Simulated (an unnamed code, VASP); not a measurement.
# Two plane-wave programs on Ga3BAs2

```
Ga B As
1.0
    -1.83903    3.94534    3.70186
     1.83903   -3.94534    3.70186
     1.83903    3.94534   -3.70186
Ga B As
3 1 2
Direct
  0.76699 0.50000 0.26699
  0.23301 0.50000 0.73301
  0.00000 0.00000 0.00000
  0.50000 0.50000 0.00000
  0.28603 0.78603 0.50000
  0.71397 0.21397 0.50000
```

Alike in both runs: functional PBE; k mesh 4 × 4 × 4; occupations gaussian, width 0.1 eV; no spin polarisation.

The unnamed code relaxed the structure, and its values are those at the end. VASP's run is a single point on that final structure, the one shown.

|  | VASP | unnamed code |
| --- | --- | --- |
| version | VASP 6.6.1 | unnamed code |
| potentials or method | VASP PAW PBE potentials, release 64 (Ga_d, B, As) | scalar-relativistic, plane waves, PAW |
| plane-wave cutoff (eV) | 520 | 420 |
| valence electrons in the cell | 52 | 72 |

The unnamed code gave:

```
gap on the k mesh at the Fermi level (eV) : none
pressure (GPa)                            : 0.0
rms of the force components (eV/Å)        : 0.002
```

Problem. Which values does VASP return?

Solution. gap on the k mesh at the Fermi level (eV): none; pressure (GPa): 0.2; rms of the force components (eV/Å): 0.006.

A gap of «none» marks a metal or a gap that the smearing closes. VASP's potentials hold 52 valence electrons a cell and the unnamed code's 72, so a difference there can come from the potentials and not from the codes.

The k mesh is coarse, so the values compare programs but aren't converged.

Cost of the runs:

- unnamed code: 146 s of wall time on 1 thread of an Intel Xeon at 2.7 GHz, started by `dft run input.yaml --threads 1 --pin off --max-ram 2560MiB --backend cpu --events-out ev --progress --plain --runs-dir out`.

Each run was timed once on a shared host, so it is rough. The unnamed code's time covers its whole relaxation, of 19 steps. The unnamed code was a development build.
